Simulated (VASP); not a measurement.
# NaCl (Pm-3m) in VASP: single point with r2SCAN

Aim: the single point of NaCl with r2SCAN.

All numbers are computed with VASP 6.6.1; they aren't measurements. Logs are shortened: lines on timing, memory, paths and dates and some standing lists are left out, and cuts for length are marked.

## (1) The cell of the first run

The structure is cubic, space group Pm-3m (No. 221). The conventional cell has a = 2.860 Å, b = 2.860 Å, c = 2.860 Å, α = 90.00°, β = 90.00°, γ = 90.00°. Within 3.3 Å of Na (site symmetry m-3m) lie 8 Cl at 2.48 Å and 6 Na at 2.86 Å. Cl (site symmetry m-3m) has 8 Na at 2.48 Å and 6 Cl at 2.86 Å within 3.3 Å.

## (2) Single point, r2SCAN

POSCAR

```
NaCl
1.0
    2.8600000000      0.0000000000      0.0000000000
    0.0000000000      2.8600000000      0.0000000000
    0.0000000000      0.0000000000      2.8600000000
Na Cl
1 1
Direct
    0.0000000000      0.0000000000      0.0000000000
    0.5000000000      0.5000000000      0.5000000000
```

INCAR.step1

```
  ALGO = Normal
  EDIFF = 1E-5
  ENCUT = 550
  GGA = PE
  GGA_COMPAT = F
  ISMEAR = 0
  LASPH = T
  LCHARG = F
  LREAL = F
  LWAVE = T
  NBANDS = 14
  NELM = 120
  PREC = Accurate
  SIGMA = 0.01
```

INCAR.step2

```
  ALGO = Normal
  EDIFF = 1E-6
  ENCUT = 550
  GGA_COMPAT = F
  ISIF = 2
  ISMEAR = 0
  ISTART = 1
  LASPH = T
  LCHARG = T
  LELF = T
  LMIXTAU = T
  LREAL = F
  LVHAR = T
  LWAVE = F
  METAGGA = R2SCAN
  NBANDS = 14
  NELM = 120
  PREC = Accurate
  SIGMA = 0.01
```

KPOINTS

```
k-points
0
Gamma
  6 6 6
```

Potentials or basis: VASP PAW PBE potentials, release 64 (Na_pv, Cl).

Launch:

```sh
$ cat potpaw_PBE.64/Na_pv/POTCAR potpaw_PBE.64/Cl/POTCAR > POTCAR
$ cp INCAR.step1 INCAR
$ mpirun -np 1 vasp_std > vasp.out
$ cp INCAR.step2 INCAR
$ mpirun -np 1 vasp_std > vasp.out
```

OUTCAR:

```text
EDIFF = 1E-6
   ENCUT = 550
   ISIF = 2
   ISMEAR = 0
   ISTART = 1
   LASPH = T
   LREAL = F
   METAGGA = R2SCAN
   NELM = 120
   PREC = Accurate

 ion  position               nearest neighbor table
   1  0.000  0.000  0.000-   2 2.48   2 2.48   2 2.48   2 2.48   2 2.48   2 2.48   2 2.48   2 2.48

   2  0.500  0.500  0.500-   1 2.48   1 2.48   1 2.48   1 2.48   1 2.48   1 2.48   1 2.48   1 2.48

  LATTYP: Found a simple cubic cell.
 ALAT       =     2.8600000000

  Lattice vectors:

 A1 = (   2.8600000000,   0.0000000000,   0.0000000000)
 A2 = (   0.0000000000,   2.8600000000,   0.0000000000)
 A3 = (   0.0000000000,   0.0000000000,   2.8600000000)

Analysis of symmetry for initial positions (statically):
=====================================================================
 Subroutine PRICEL returns:
 Original cell was already a primitive cell.

 Routine SETGRP: Setting up the symmetry group for a
 simple cubic supercell.

 Subroutine GETGRP returns: Found 48 space group operations
 (whereof 48 operations were pure point group operations)
 out of a pool of 48 trial point group operations.

The static configuration has the point symmetry O_h .

Analysis of symmetry for dynamics (positions and initial velocities):
=====================================================================
 Subroutine PRICEL returns:
 Original cell was already a primitive cell.

 Routine SETGRP: Setting up the symmetry group for a
 simple cubic supercell.

 Subroutine GETGRP returns: Found 48 space group operations
 (whereof 48 operations were pure point group operations)
 out of a pool of 48 trial point group operations.

The dynamic configuration has the point symmetry O_h .

 Subroutine INISYM returns: Found 48 space group operations
 (whereof 48 operations are pure point group operations),
 and found     1 'primitive' translations

----------------------------------------------------------------------------------------

                                     Primitive cell

  volume of cell :      23.3937

  direct lattice vectors                    reciprocal lattice vectors
     2.860000000  0.000000000  0.000000000     0.349650350  0.000000000  0.000000000
     0.000000000  2.860000000  0.000000000     0.000000000  0.349650350  0.000000000
     0.000000000  0.000000000  2.860000000     0.000000000  0.000000000  0.349650350

  length of vectors
     2.860000000  2.860000000  2.860000000     0.349650350  0.349650350  0.349650350

  position of ions in fractional coordinates (direct lattice)
     0.000000000  0.000000000  0.000000000
     0.500000000  0.500000000  0.500000000

  ion indices of the primitive-cell ions
   primitive index   ion index
                 1           1
                 2           2

----------------------------------------------------------------------------------------

 KPOINTS: k-points

Automatic generation of k-mesh.
 Grid dimensions read from file:
 generate k-points for:    6    6    6

 Generating k-lattice:

  Cartesian coordinates                     Fractional coordinates (reciprocal lattice)
     0.058275058  0.000000000  0.000000000     0.166666667  0.000000000  0.000000000
     0.000000000  0.058275058  0.000000000     0.000000000  0.166666667  0.000000000
     0.000000000  0.000000000  0.058275058     0.000000000  0.000000000  0.166666667

  Length of vectors
     0.058275058  0.058275058  0.058275058

  Shift w.r.t. Gamma in fractional coordinates (k-lattice)
     0.000000000  0.000000000  0.000000000

 Subroutine IBZKPT returns following result:
 ===========================================

 Found     20 irreducible k-points:

 Following reciprocal coordinates:
            Coordinates               Weight
  0.000000  0.000000  0.000000      1.000000
  0.166667  0.000000  0.000000      6.000000
  0.333333  0.000000  0.000000      6.000000
  0.500000  0.000000  0.000000      3.000000
  0.166667  0.166667  0.000000     12.000000
  0.333333  0.166667  0.000000     24.000000
[... 12 lines left out ...]
  0.500000  0.500000  0.333333      6.000000
  0.500000  0.500000  0.500000      1.000000
   k-points           NKPTS =     20   k-points in BZ     NKDIM =     20   number of bands    NBANDS=     14
   number of dos      NEDOS =    301   number of ions     NIONS =      2
   total plane-waves  NPLWV =  13824
   dimension x,y,z NGX =    24 NGY =   24 NGZ =   24
   dimension x,y,z NGXF=    48 NGYF=   48 NGZF=   48
   ions per type =               1   1
   NGX,Y,Z   is equivalent  to a cutoff of  13.95, 13.95, 13.95 a.u.
   NGXF,Y,Z  is equivalent  to a cutoff of  27.90, 27.90, 27.90 a.u.
 SYSTEM =  unknown system
   PREC   = accura    normal or accurate (medium, high low for compatibility)
   ISTART =      1    job   : 0-new  1-cont  2-samecut
   ICHARG =      0    charge: 1-file 2-atom 10-const
   ISPIN  =      1    spin polarized calculation?
   LNONCOLLINEAR =      F non collinear calculations
   LSORBIT =      F    spin-orbit coupling
   LASPH  =      T    aspherical Exc in radial PAW
   ENCUT  =  550.0 eV  40.42 Ry    6.36 a.u.   5.47  5.47  5.47*2*pi/ulx,y,z
   NELM   =    120;   NELMIN=  2; NELMDL=  0     # of ELM steps
   EDIFF  = 0.1E-05   stopping-criterion for ELM
   LREAL  =      F    real-space projection
   EDIFFG = 0.1E-04   stopping-criterion for IOM
   NSW    =      0    number of steps for IOM
   IBRION =     -1    ionic relax: 0-MD 1-quasi-New 2-CG
   NFREE  =      0    steps in history (QN), initial steepest desc. (CG)
   ISIF   =      2    stress and relaxation
   ISYM   =      2    0-nonsym 1-usesym 2-fastsym
   POTIM  = 0.5000    time-step for ionic-motion
   TEBEG  =    0.0;   TEEND  =   0.0 temperature during run
   PSTRESS=    0.0 pullay stress
   NELECT =      14.0000    total number of electrons
   NUPDOWN=      -1.0000    fix difference up-down
   EMIN   =  10.00;   EMAX   =-10.00  energy-range for DOS
   EFERMI =   0.00;   METHOD = LEGACY
   ISMEAR =     0;   SIGMA  =   0.01  broadening in eV -4-tet -1-fermi 0-gaus
   EFERMI_NEDOS =   21; number of points for ismear=-14 and -15
   IALGO  =     38    algorithm
   IMIX   =      4    mixing-type and parameters
     AMIX     =   0.40;   BMIX     =  1.00
     AMIX_MAG =   1.60;   BMIX_MAG =  1.00
  volume/ion in A,a.u.               =      11.70        78.93
  Fermi-wavevector in a.u.,A,eV,Ry     =   1.379595  2.607056 25.895713  1.903281
  Thomas-Fermi vector in A             =   2.504550
   LORBIT       =      0    0 simple, 1 ext, 2 COOP (PROOUT), +10 PAW based schemes
   METAGGA = R2SCAN    functional components
   LHFCALC =     F    Hartree Fock is set to
   AEXX    =    0.0000 exact exchange contribution
   IVDW    =     0    specifies the selected vdW correction
   LEPSILON=     F    determine dielectric tensor
   LRPA    =     F    only Hartree local field effects (RPA)
 non-spin polarized calculation
 Gauss-broadening in eV      SIGMA  =   0.01
  energy-cutoff  :      550.00
  volume of cell :       23.39
 maximum number of plane-waves:       700
 NGX is ok and might be reduce to    24

 number of electron      13.9999997 magnetization

 Free energy of the ion-electron system (eV)
  ---------------------------------------------------
  ext. energy  EPLUGINS =         0.00000000
  ---------------------------------------------------
  free energy    TOTEN  =       -11.40570333 eV

  energy without entropy =      -11.40570333  energy(sigma->0) =      -11.40570333

 E-fermi :   6.5399     XC(G=0): -12.1153

 val. band max:        6.4548813794   @ k =   0.5000   0.5000   0.0000
 cond. band min:      11.5246590532   @ k =   0.5000   0.5000   0.0000
 fundamental gap:      5.0697776738
 Fermi energy:         6.5399189302

 k-point     1 :       0.0000    0.0000    0.0000
  band No.  band energies     occupation
      1     -17.0870      2.00000
      2     -17.0870      2.00000
      3     -17.0870      2.00000
      4     -11.1822      2.00000
      5       5.1696      2.00000
      6       5.1696      2.00000
      7       5.1696      2.00000
      8      13.6680      0.00000
      9      13.6680      0.00000
     10      15.0058      0.00000
     11      25.0255      0.00000
     12      25.0255      0.00000
     13      25.0255      0.00000
     14      30.6331      0.00000

 k-point     2 :       0.1667    0.0000    0.0000
  band No.  band energies     occupation
      1     -17.1992      2.00000
      2     -17.0782      2.00000
      3     -17.0782      2.00000
      4     -10.8230      2.00000
      5       3.3197      2.00000
      6       5.2791      2.00000
      7       5.2791      2.00000
      8      14.1175      0.00000
      9      14.8020      0.00000
     10      16.8728      0.00000
     11      23.1832      0.00000
     12      23.1832      0.00000
     13      25.3473      0.00000
     14      27.2552      0.00000

 k-point     3 :       0.3333    0.0000    0.0000
  band No.  band energies     occupation
      1     -17.4074      2.00000
      2     -17.0606      2.00000
      3     -17.0606      2.00000
      4     -10.0097      2.00000
      5       0.6454      2.00000
      6       5.5131      2.00000
      7       5.5131      2.00000
      8      15.3480      0.00000
      9      15.9872      0.00000
     10      20.6512      0.00000
     11      20.8872      0.00000
     12      20.8872      0.00000
     13      23.1048      0.00000
     14      26.1241      0.00000

 k-point     4 :       0.5000    0.0000    0.0000
  band No.  band energies     occupation
      1     -17.5047      2.00000
      2     -17.0517      2.00000
      3     -17.0517      2.00000
      4      -9.5253      2.00000
      5      -0.5288      2.00000
      6       5.6386      2.00000
      7       5.6386      2.00000
      8      16.3874      0.00000
      9      16.7043      0.00000
     10      20.0029      0.00000
     11      20.0029      0.00000
     12      21.0721      0.00000
     13      21.4954      0.00000
     14      26.6189      0.00000

 k-point     5 :       0.1667    0.1667    0.0000
  band No.  band energies     occupation
      1     -17.2122      2.00000
      2     -17.1468      2.00000
      3     -17.0699      2.00000
      4     -10.5067      2.00000
      5       3.4184      2.00000
      6       3.6019      2.00000
      7       5.4054      2.00000
      8      14.8393      0.00000
      9      16.6951      0.00000
     10      17.2193      0.00000
     11      21.1689      0.00000
[... 208 lines left out ...]
 k-point    18 :       0.5000    0.3333    0.3333
  band No.  band energies     occupation
      1     -17.2998      2.00000
      2     -17.2247      2.00000
      3     -17.2059      2.00000
      4      -8.1964      2.00000
      5       1.1454      2.00000
      6       2.2725      2.00000
      7       2.5347      2.00000
      8      13.7841      0.00000
      9      14.1831      0.00000
     10      15.4575      0.00000
     11      24.8829      0.00000
     12      25.5894      0.00000
     13      27.4373      0.00000
     14      29.4005      0.00000

 k-point    19 :       0.5000    0.5000    0.3333
  band No.  band energies     occupation
      1     -17.2754      2.00000
      2     -17.2754      2.00000
      3     -17.2000      2.00000
      4      -7.8694      2.00000
      5       1.3767      2.00000
      6       1.3767      2.00000
      7       2.5840      2.00000
      8      12.9038      0.00000
      9      14.4581      0.00000
     10      14.4581      0.00000
     11      25.5618      0.00000
     12      26.2822      0.00000
     13      30.0469      0.00000
     14      30.0469      0.00000

 k-point    20 :       0.5000    0.5000    0.5000
  band No.  band energies     occupation
      1     -17.2575      2.00000
      2     -17.2575      2.00000
      3     -17.2575      2.00000
      4      -7.4952      2.00000
      5       1.5260      2.00000
      6       1.5260      2.00000
      7       1.5260      2.00000
      8      13.4669      0.00000
      9      13.4669      0.00000
     10      13.4669      0.00000
     11      25.0088      0.00000
     12      30.9498      0.00000
     13      30.9869      0.00000
     14      31.1194      0.00000

------------------------ aborting loop because EDIFF is reached ----------------------------------------

  FORCE on cell =-STRESS in cart. coord.  units (eV):
  Direction    XX          YY          ZZ          XY          YZ          ZX
  --------------------------------------------------------------------------------------
  -------------------------------------------------------------------------------------
  Total        9.2746416      9.2746416      9.2746416     -0.0000000     -0.0000000     -0.0000000
  in kB      635.1987282    635.1987282    635.1987282     -0.0000000     -0.0000000     -0.0000000
  external PRESSURE =     635.1987282 kB  Pullay stress =       0.0000000 kB

 VOLUME and BASIS-vectors are now :
 -----------------------------------------------------------------------------
  energy-cutoff  :      550.00
  volume of cell :       23.39
      direct lattice vectors                 reciprocal lattice vectors
     2.860000000  0.000000000  0.000000000     0.349650350  0.000000000  0.000000000
     0.000000000  2.860000000  0.000000000     0.000000000  0.349650350  0.000000000
     0.000000000  0.000000000  2.860000000     0.000000000  0.000000000  0.349650350

 POSITION                                       TOTAL-FORCE (eV/Angst)
 -----------------------------------------------------------------------------------
      0.00000      0.00000      0.00000         0.000000      0.000000      0.000000
      1.43000      1.43000      1.43000         0.000000      0.000000      0.000000
 -----------------------------------------------------------------------------------
    total drift:                                0.000000     -0.000000     -0.000000

  FREE ENERGIE OF THE ION-ELECTRON SYSTEM (eV)
  ---------------------------------------------------
  free  energy   TOTEN  =       -11.4057033315 eV

  energy  without entropy=      -11.4057033315  energy(sigma->0) =      -11.40570333
```

Run time: 21 s. Hardware: 1 thread of AMD EPYC 7R13 (Zen 3), shared host; peak memory 0.11 GiB.

What came out:

```
Free energy            : -11.4057 eV
Pressure               : 63.5 GPa
Band gap on the k mesh : 5.07 eV
```

Caveat: the cell stands under pressure; the PAW data sets were made with another functional, which shifts forces and pressure a little.
